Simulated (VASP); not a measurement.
A run of VASP 6.6.1 is set up as follows.

Contents of INCAR:

```
PREC     = Accurate       # precision mode
ENCUT    = 520            # plane-wave cutoff, eV
EDIFF    = 1E-6           # SCF threshold, eV
ISMEAR   = -1             # smearing method
SIGMA    = 0.02           # smearing width, eV
LREAL    = F              # projectors in reciprocal space
LASPH    = T              # aspherical terms in the spheres
NELM     = 80             # most SCF steps
ALGO     = Normal         # electronic algorithm
ISIF     = 2              # what is computed and relaxed
LWAVE    = F              # write WAVECAR
LCHARG   = T              # write CHGCAR
GGA      = PE             # functional
LELF     = T              # ELF
LVHAR    = T            
NBANDS   = 26             # bands
```

KPOINTS

```
regular mesh
0
Gamma
  6 6 4
```

File POSCAR:

```
Ga2AsP
1.0
    3.6705514945      0.0000000000      0.0000000000
    0.0000000000      3.6705514945      0.0000000000
    0.0000000000      0.0000000000      5.3120193956
P Ga As
1 2 1
Direct
    0.0000000000      0.0000000000      0.0000000000
    0.0000000000      0.0000000000      0.5000000000
    0.5000000000      0.5000000000      0.0000000000
    0.5000000000      0.5000000000      0.5000000000
```

Potentials or basis: VASP PAW PBE potentials, release 64 (P, Ga_d, As).

Launch:

```sh
$ cat potpaw_PBE.64/P/POTCAR potpaw_PBE.64/Ga_d/POTCAR potpaw_PBE.64/As/POTCAR > POTCAR
$ mpirun -np 1 vasp_std > vasp.out
```

Problem. Predict the pressure.

Solution. 2.5 GPa.

Problem. Estimate the band gap on the k mesh.

Solution. Zero (bands 18 and 19 overlap by 3.12 eV).

Stress tensor (GPa, compression positive):
```
2.54 0.00 0.00
0.00 2.54 0.00
0.00 0.00 2.31
```

Timing: the PBE single point behind this (4 atoms in its input) took 44 s (wall time) on one MPI rank of Intel Xeon Platinum 8259CL (Skylake/Cascade Lake). The host was shared with other jobs.
